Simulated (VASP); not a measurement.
Here is a VASP 6.6.1 calculation.

File INCAR:

```
PREC = Accurate
ENCUT = 520
EDIFF = 1E-6
ISMEAR = 0
SIGMA = 0.02
LREAL = F
LASPH = T
NELM = 60
ALGO = Normal
ISIF = 2
LWAVE = F
LCHARG = F
GGA = PE
NBANDS = 11
```

The input KPOINTS:

```
regular mesh
0
Gamma
  14 14 14
```

File POSCAR:

```
C
1.0
    0.0000000000      2.1360415631      4.3030415234
    1.2332454570      0.0000000000      4.3030415234
    1.2332454570      2.1360415631      0.0000000000
C
2
Direct
    0.1666710503      0.8333289497      0.1666710503
    0.8333289497      0.1666710503      0.8333289497
```

Potentials or basis: VASP PAW PBE potentials, release 64 (C).

Launch:

```console
$ cat potpaw_PBE.64/C/POTCAR > POTCAR
$ mpirun -np 1 vasp_std > vasp.out
```

Question: Predict the pressure.

Answer: 0.4 GPa.

Stress tensor (GPa, compression positive):
```
 0.54  0.00  0.00
 0.00  0.54  0.00
 0.00  0.00 -0.02
```

Caveat: this functional lacks dispersion, which binds layers or chains, so the pressure and a relaxed spacing across them are unreliable.

The PBE single point behind this (2 atoms in its input) took 69 s on one MPI rank of Intel Xeon Platinum 8488C (Sapphire Rapids). The host was shared with other jobs, which can slow a run.
